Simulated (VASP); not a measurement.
## V: single point with LDA

V:

```xyz
1
Lattice="-1.4634 1.4634 1.4634 1.4634 -1.4634 1.4634 1.4634 1.4634 -1.4634" Properties=species:S:1:pos:R:3 pbc="T T T"
V     0.0000    0.0000    0.0000
```

- Program: VASP 6.6.1
- Task: single point
- Functional: LDA
- Potentials or basis: VASP PAW LDA potentials, release 64 (V_sv)
- Cutoff: 500 eV
- k mesh: 20 × 20 × 20
- Occupations: gaussian, width 0.1 eV
- Spin: no spin polarisation

* Pressure: 0.3 GPa
* Band gap on the k mesh: zero (an odd number of electrons rules out a gap without spin polarisation)

Levels at points of the mesh, in eV from the Fermi level:
```csv
k point,band 3,band 4,band 5,band 6,band 7,band 8,band 9,band 10
"(0.00, 0.00, 0.00)",-36.46,-36.46,-6.65,0.40,0.40,0.40,2.58,2.58
"(0.50, 0.00, 0.00)",-36.81,-36.47,-3.43,-1.30,2.02,2.61,2.99,4.53
"(0.50, 0.50, 0.50)",-37.24,-37.24,-3.36,-3.36,4.09,4.09,4.09,10.92
```

It took 21 s on 1 thread of Intel Xeon 8481C (shared host), peak memory 0.14 GiB.
